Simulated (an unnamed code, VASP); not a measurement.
# Sn: VASP beside the unnamed code

```
Sn
1.0
    -1.72654    1.77555    2.33834
     1.72654   -1.77555    2.33834
     1.72654    1.77555   -2.33834
Sn
1
Direct
  0.00000 0.00000 0.00000
```

Alike in both runs: task relaxation of cell and atoms; functional PBEsol; dispersion D3(BJ); k mesh 11 × 11 × 11; occupations fermi-dirac, width 0.05 eV; no spin polarisation.

|  | VASP | unnamed code |
| --- | --- | --- |
| version | VASP 6.6.1 | unnamed code |
| potentials or method | VASP PAW PBE potentials, release 64 (Sn_d) | unnamed-code PAW |
| plane-wave cutoff (eV) | 600 | 420 |
| valence electrons in the cell | 14 | 14 |

```csv
,VASP,unnamed code,unnamed code less VASP
"gap on the k mesh at the Fermi level, each at its own relaxed structure (eV)",none,none,-
relaxed volume (Å³/atom),25.40,25.39,-0.013
relaxed length of the cell vector where the two differ most in proportion (Å),3.280,3.278,-0.0018
```

VASP's potentials were made for PBE, not for PBEsol. A gap of «none» marks a metal or a gap that the smearing closes.

Noted on the unnamed code's run: the plane-wave basis is chosen anew once the cell has moved, so the energies of steps on either side of that aren't comparable.

Time and hardware:

- unnamed code: 11 s of wall time on 2 threads of an Arm Neoverse V2, started by `dft run input.yaml --threads 2 --pin off --max-ram 5632MiB --backend cpu --events-out ev --progress --plain --runs-dir out`.

Each time is that of a single run on a shared host, so it is rough. The unnamed code's time covers its whole relaxation, of 6 steps. The unnamed code was a development build.
